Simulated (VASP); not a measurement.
Wanted: the native input for a VASP 6.6.1 run.

| Item | Value |
| --- | --- |
| Task | single point |
| Functional | LDA |
| Potentials or basis | VASP PAW LDA potentials, release 64 (Hf_pv, N) |
| Cutoff | 520 eV |
| k mesh | 18 × 18 × 8 |
| Occupations | gaussian, width 0.1 eV |
| Spin | no spin polarisation |
| Dipole correction | no |
| Further INCAR settings | ALGO = Fast; EDIFF = 1e-06; NBANDS = 23 |

The structure of HfN lies in POSCAR:

```
HfN
1.0
    3.1593699056      0.0000000000      0.0000000000
   -1.5796849528      2.7360945982      0.0000000000
    0.0000000000      0.0000000000      5.4508227252
Hf N
2 2
Direct
    0.6666666667      0.3333333333      0.7500000000
    0.3333333333      0.6666666667      0.2500000000
    0.0000000000      0.0000000000      0.0000000000
    0.0000000000      0.0000000000      0.5000000000
```

One way to write it, as run:

INCAR

```
SYSTEM = HfN
  PREC = Accurate
  ENCUT = 520
  EDIFF = 1E-6
  ISMEAR = 0
  SIGMA = 0.1
  LREAL = .FALSE.
  LASPH = .TRUE.
  NELM = 100
  ALGO = Fast
  ISIF = 2
  LWAVE = .FALSE.
  LCHARG = .FALSE.
  NBANDS = 23
```

KPOINTS

```
regular mesh
0
G
  18 18 8
  0 0 0
```

Potentials or basis: VASP PAW LDA potentials, release 64 (Hf_pv, N).

Command:

```console
$ cat potpaw_LDA.64/Hf_pv/POTCAR potpaw_LDA.64/N/POTCAR > POTCAR
$ mpirun -np 1 vasp_std > vasp.out
```

It gave:

```json
{
  "Pressure": "-15.6 GPa",
  "Band gap on the k mesh": "zero (bands 15 and 16 overlap by 2.22 eV)"
}
```

Caveat: the cell stands under tension; spin-orbit coupling is left out, which moves the levels of the heavy elements.

It took 6.7 min on 1 thread of Oxide Virtual Turin-like Processor (shared host), peak memory 0.24 GiB.
